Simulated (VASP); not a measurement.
LuTl2N3, 6 atoms in the cell. Symmetry: Cmmm, No. 65, orthorhombic system. The conventional cell has a = 5.735 Å, b = 11.136 Å, c = 3.419 Å, α = 90.00°, β = 90.00°, γ = 90.00°. Lu (site symmetry mmm) has 2 N at 2.15 Å within 2.8 Å. Tl (site symmetry 2/m) has 6 N at 2.32 to 3.13 Å and 2 Tl at 2.87 Å within 3.2 Å. Within 2.8 Å of N (site symmetry m2m) lie 1 Lu at 2.15 Å and 4 Tl at 2.32 Å. N (site symmetry mmm) has 4 Tl at 3.13 Å and 4 Lu at 3.34 Å and 14 N at 3.42 to 3.97 Å within 4.1 Å. 

```yaml
Program: VASP 6.6.1
Task: single point
Functional: r2SCAN
Dispersion: rVV10
Potentials_or_basis: VASP PAW PBE potentials, release 64 (Lu, Tl_d, N)
Cutoff: 520 eV
k_mesh: 6 × 6 × 8
Occupations: fermi-dirac, width 0.03 eV
Spin: no spin polarisation
Dipole_correction: no
Further_INCAR_settings: ALGO = Normal; EDIFF = 1e-06; NBANDS = 42
```

Potentials or basis: VASP PAW PBE potentials, release 64 (Lu, Tl_d, N).

The run is started by

```console
$ cat potpaw_PBE.64/Lu/POTCAR potpaw_PBE.64/Tl_d/POTCAR potpaw_PBE.64/N/POTCAR > POTCAR
$ cp INCAR.step1 INCAR
$ mpirun -np 1 vasp_std > vasp.out
$ cp INCAR.step2 INCAR
$ mpirun -np 1 vasp_std > vasp.out
```

Hardware: 1 thread of Oxide Virtual Turin-like Processor, with other jobs on the host.

How long does it take, and how much memory?

It took 34 min on 1 thread of Oxide Virtual Turin-like Processor (shared host), peak memory 0.65 GiB. Counts: k points 65.
